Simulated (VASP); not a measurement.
Input of a VASP 6.6.1 run:

The input INCAR:

```
SYSTEM = Hf8O15
PREC     = Accurate       ! precision mode
ENCUT    = 520            ! plane-wave cutoff, eV
EDIFF    = 1E-6           ! SCF threshold, eV
ISMEAR   = -1             ! smearing method
SIGMA    = 0.01           ! smearing width, eV
LREAL    = .False.        ! projectors in reciprocal space
LASPH    = .True.         ! aspherical terms in the spheres
NELM     = 120            ! most SCF steps
ALGO     = Normal         ! electronic algorithm
ISIF     = 2              ! what is computed and relaxed
LWAVE    = .False.        ! write WAVECAR
LCHARG   = .True.         ! write CHGCAR
GGA      = PE             ! functional
LELF     = .True.         ! ELF
LVHAR    = .True.       
NBANDS   = 102            ! bands
GGA_COMPAT= .False.
```

Contents of KPOINTS:

```
regular mesh
0
Gamma
  1 1 1
  0 0 0
```

POSCAR

```
Hf8O15
1.0
    0.0000000000      5.0690718900      5.1011025500
    5.2936327600      0.0000000000      5.1011025500
    5.2936327600      5.0690718900      0.0000000000
Hf O
8 15
Direct
    0.2457423783      0.0122062988      0.0201867847
    0.7332571049      0.5089766470      0.5360188996
    0.2729092245      0.4790903192      0.9954378003
    0.7775608198      0.9765126266      0.4889539346
    0.2265701195      0.0313043383      0.5030533247
    0.7202613794      0.5279365645      0.0094805200
    0.2550586913      0.4951251673      0.4748182806
    0.7619411375      0.9917719809      0.9701518430
    0.0342522191      0.3262961809      0.0447869456
    0.5353386820      0.8330197566      0.5398461502
    0.9089437635      0.9571276159      0.1682300307
    0.1109385865      0.3846094970      0.3533764553
    0.6040837689      0.8873680709      0.8490569387
    0.3434226601      0.6486205876      0.1146748048
    0.8425779782      0.1490884936      0.6148630862
    0.1386033402      0.8561157908      0.4058709080
    0.4164352916      0.4468399990      0.6748442253
    0.4089452901      0.0988106886      0.1356072991
    0.8943822914      0.5905587277      0.6488063137
    0.2094699884      0.1589947247      0.7135670427
    0.7210795735      0.6512024795      0.2120792204
    0.0876984489      0.7865303600      0.8336030134
    0.5779562642      0.2858865527      0.3370509795
```

Potentials or basis: VASP PAW PBE potentials, release 64 (Hf_pv, O).

The run is started by

```bash
$ cat potpaw_PBE.64/Hf_pv/POTCAR potpaw_PBE.64/O/POTCAR > POTCAR
$ mpirun -np 1 vasp_gam > vasp.out
```

Q: Estimate the largest force.

A: 0.162 eV/Å.

Q: Predict the pressure.

A: -4.7 GPa.

Q: Estimate the band gap on the k mesh.

A: 2.34 eV.

Stress tensor (GPa, compression positive):
```
-4.35 -0.30  0.26
-0.30 -3.95 -0.98
 0.26 -0.98 -5.84
```

Caveat: the k points lie up to 1.06 Å⁻¹ apart; spin-orbit coupling is left out, which moves the levels of the heavy elements.

Cost: the PBE single point behind this (23 atoms in its input) took 39 s on one MPI rank of AMD EPYC 9R45 (Zen 5). The host was shared, so the time is rough.
